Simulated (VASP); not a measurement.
# WS2 (v_ha.b) in VASP: single point with PBEsol+D3(BJ)

Aim: the single point of WS2 (v_ha.b) with PBEsol+D3(BJ).

Everything below comes from runs of VASP 6.6.1. Logs are shortened: lines on timing, memory, paths and dates and some standing lists are left out, and cuts for length are marked.

## Step 1: The cell of the first run

The cell holds a slab with vacuum, 3 atoms: a = 3.117 Å, b = 3.117 Å, c = 24.460 Å, α = 90.00°, β = 90.00°, γ = 120.00°.

## Step 2: Single point, PBEsol+D3(BJ)

INCAR

```
PREC = Accurate
ENCUT = 400
EDIFF = 1E-6
ISMEAR = 0
SIGMA = 0.04
LREAL = F
LASPH = T
NELM = 120
ALGO = Normal
ISIF = 2
LWAVE = F
LCHARG = F
LDIPOL = T
IDIPOL = 3
DIPOL = 0.5 0.5 0.620
GGA = PS
IVDW = 12
NBANDS = 20
GGA_COMPAT = F
NELMDL = -8
```

KPOINTS

```
Automatic mesh
0
Gamma
  12 12 1
```

POSCAR

```
WS2
1.0
    3.1168847833      0.0000000000      0.0000000000
   -1.5584423917      2.6993014030      0.0000000000
    0.0000000000      0.0000000000     24.4600000000
S W
2 1
Direct
    0.0000000000      0.0000000000      0.5561782336
    0.0000000000      0.0000000000      0.6847522127
    0.3333333333      0.6666666667      0.6203555989
```

Potentials or basis: VASP PAW PBE potentials, release 64 (S, W_sv).

On the command line:

```bash
cat potpaw_PBE.64/S/POTCAR potpaw_PBE.64/W_sv/POTCAR > POTCAR
mpirun -np 1 vasp_std > vasp.out
```

OUTCAR:

```text
PREC = Accurate
   ENCUT = 400
   EDIFF = 1E-6
   ISMEAR = 0
   LREAL = F
   LASPH = T
   NELM = 120
   ISIF = 2
   GGA = PS
   IVDW = 12
   NELMDL = -8
 IVDW          = 12

 ion  position               nearest neighbor table
   1  0.000  0.000  0.556-   3 2.39   3 2.39   3 2.39
   2  0.000  0.000  0.685-   3 2.39   3 2.39   3 2.39
   3  0.333  0.667  0.620-   1 2.39   1 2.39   1 2.39   2 2.39   2 2.39   2 2.39

  LATTYP: Found a hexagonal cell.
 ALAT       =     3.1168847833
 C/A-ratio  =     7.8475791377

  Lattice vectors:

 A1 = (   3.1168847833,   0.0000000000,   0.0000000000)
 A2 = (  -1.5584423917,   2.6993014030,   0.0000000000)
 A3 = (   0.0000000000,   0.0000000000,  24.4600000000)

Analysis of symmetry for initial positions (statically):
=====================================================================
 Subroutine PRICEL returns:
 Original cell was already a primitive cell.

 Routine SETGRP: Setting up the symmetry group for a
 hexagonal supercell.

 Subroutine GETGRP returns: Found  6 space group operations
 (whereof  6 operations were pure point group operations)
 out of a pool of 24 trial point group operations.

The static configuration has the point symmetry C_3v.

Analysis of symmetry for dynamics (positions and initial velocities):
=====================================================================
 Subroutine PRICEL returns:
 Original cell was already a primitive cell.

 Routine SETGRP: Setting up the symmetry group for a
 hexagonal supercell.

 Subroutine GETGRP returns: Found  6 space group operations
 (whereof  6 operations were pure point group operations)
 out of a pool of 24 trial point group operations.

The dynamic configuration has the point symmetry C_3v.

 Subroutine INISYM returns: Found  6 space group operations
 (whereof  6 operations are pure point group operations),
 and found     1 'primitive' translations

----------------------------------------------------------------------------------------

                                     Primitive cell

  volume of cell :     205.7920

  direct lattice vectors                    reciprocal lattice vectors
     3.116884783  0.000000000  0.000000000     0.320833162  0.185233112  0.000000000
    -1.558442392  2.699301403  0.000000000     0.000000000  0.370466225  0.000000000
     0.000000000  0.000000000 24.460000000     0.000000000  0.000000000  0.040883074

  length of vectors
[... 81 lines left out ...]
   NSW    =      0    number of steps for IOM
   IBRION =     -1    ionic relax: 0-MD 1-quasi-New 2-CG
   NFREE  =      0    steps in history (QN), initial steepest desc. (CG)
   ISIF   =      2    stress and relaxation
   ISYM   =      2    0-nonsym 1-usesym 2-fastsym
   POTIM  = 0.5000    time-step for ionic-motion
   TEBEG  =    0.0;   TEEND  =   0.0 temperature during run
   PSTRESS=    0.0 pullay stress
   NELECT =      26.0000    total number of electrons
   NUPDOWN=      -1.0000    fix difference up-down
   EMIN   =  10.00;   EMAX   =-10.00  energy-range for DOS
   EFERMI =   0.00;   METHOD = LEGACY
   ISMEAR =     0;   SIGMA  =   0.04  broadening in eV -4-tet -1-fermi 0-gaus
   EFERMI_NEDOS =   21; number of points for ismear=-14 and -15
   IALGO  =     38    algorithm
   IMIX   =      4    mixing-type and parameters
     AMIX     =   0.40;   BMIX     =  1.00
     AMIX_MAG =   1.60;   BMIX_MAG =  1.00
  volume/ion in A,a.u.               =      68.60       462.92
  Fermi-wavevector in a.u.,A,eV,Ry     =   0.821466  1.552346  9.181305  0.674807
  Thomas-Fermi vector in A             =   1.932630
   LORBIT       =      0    0 simple, 1 ext, 2 COOP (PROOUT), +10 PAW based schemes
   GGA     = PS    functional components
   LHFCALC =     F    Hartree Fock is set to
   AEXX    =    0.0000 exact exchange contribution
   IVDW    =    12    specifies the selected vdW correction
   LEPSILON=     F    determine dielectric tensor
   LRPA    =     F    only Hartree local field effects (RPA)
 non-spin polarized calculation
 Gauss-broadening in eV      SIGMA  =   0.04
  energy-cutoff  :      400.00
  volume of cell :      205.79
 maximum number of plane-waves:      3765
   NGX = 11   NGY = 11   NGZ = 79

 dipolmoment           0.000000      0.000000      0.000006 electrons x Angstroem

 number of electron      25.9999998 magnetization

 dipolmoment           0.000000      0.000000     -0.000148 electrons x Angstroem

 Free energy of the ion-electron system (eV)
  ---------------------------------------------------
  ext. energy  EPLUGINS =         0.00000000
  ---------------------------------------------------
  free energy    TOTEN  =       -25.23756537 eV

  energy without entropy =      -25.23756537  energy(sigma->0) =      -25.23756537

 E-fermi :  -2.2684     XC(G=0):  -3.2412

 val. band max:       -2.4639602717   @ k =   0.3333   0.3333   0.0000
 cond. band min:      -0.4761683144   @ k =   0.1667   0.1667   0.0000
 fundamental gap:      1.9877919572
 Fermi energy:        -2.2683516540

 k-point     1 :       0.0000    0.0000    0.0000
  band No.  band energies     occupation
      1     -76.3304      2.00000
      2     -40.6347      2.00000
      3     -40.4049      2.00000
      4     -40.4049      2.00000
      5     -17.4653      2.00000
      6     -15.7636      2.00000
[... 426 lines left out ...]
     19       4.8259      0.00000
     20       6.9244      0.00000

------------------------ aborting loop because EDIFF is reached ----------------------------------------

 vacuum level on the upper side and lower side of the slab       (xc-potential included)        -0.010        -0.007

 Edisp (eV)   -0.76023

 E8    (eV) :    -0.5123

  FORCE on cell =-STRESS in cart. coord.  units (eV):
  Direction    XX          YY          ZZ          XY          YZ          ZX
  --------------------------------------------------------------------------------------
  -------------------------------------------------------------------------------------
  Total       0.32181     0.32181     0.20820    -0.00000     0.00000     0.00000
  in kB       2.50539     2.50539     1.62094    -0.00000     0.00000     0.00000
  external pressure =        2.21 kB  Pullay stress =        0.00 kB

 VOLUME and BASIS-vectors are now :
 -----------------------------------------------------------------------------
  energy-cutoff  :      400.00
  volume of cell :      205.79
      direct lattice vectors                 reciprocal lattice vectors
     3.116884783  0.000000000  0.000000000     0.320833162  0.185233112  0.000000000
    -1.558442392  2.699301403  0.000000000     0.000000000  0.370466225  0.000000000
     0.000000000  0.000000000 24.460000000     0.000000000  0.000000000  0.040883074

 POSITION                                       TOTAL-FORCE (eV/Angst)
 -----------------------------------------------------------------------------------
      0.00000      0.00000     13.60412         0.000000      0.000000     -0.121978
      0.00000      0.00000     16.74904         0.000000     -0.000000      0.029098
     -0.00000      1.79953     15.17390        -0.000000     -0.000000      0.092880
 -----------------------------------------------------------------------------------
    total drift:                                0.000001     -0.000000     -0.000006

  FREE ENERGIE OF THE ION-ELECTRON SYSTEM (eV)
  ---------------------------------------------------
  free  energy   TOTEN  =       -25.9977979247 eV

  energy  without entropy=      -25.9977979247  energy(sigma->0) =      -25.99779792

 vacuum level on the upper side and lower side of the slab         3.200         3.203
```

Wall time 2 min (1 thread of Intel Xeon 8259CL, shared host); peak memory 0.26 GiB.

What came out:

- Free energy: -25.9978 eV
- Largest force: 0.122 eV/Å
- Band gap on the k mesh: 1.99 eV, indirect (least direct gap 2.07 eV)
- Dispersion energy per atom: -0.253 eV

Forces in eV/Å, atoms in the order of the input:
```
S    0.000  0.000 -0.122
S    0.000  0.000  0.029
W    0.000  0.000  0.093
```

Levels at points of the mesh, in eV from the valence-band top:
```tsv
k point	band 10	band 11	band 12	band 13	band 14	band 15	band 16	band 17
(0.00, 0.00, 0.00)	-2.30	-1.51	-1.51	-0.24	3.07	3.07	3.22	3.22
(0.50, 0.00, 0.00)	-3.44	-2.27	-1.12	-0.99	3.14	3.50	4.11	4.92
```

Caveat: the PAW data sets were made with another functional, which shifts forces and pressure a little; spin-orbit coupling is left out, which moves the levels of the heavy elements.
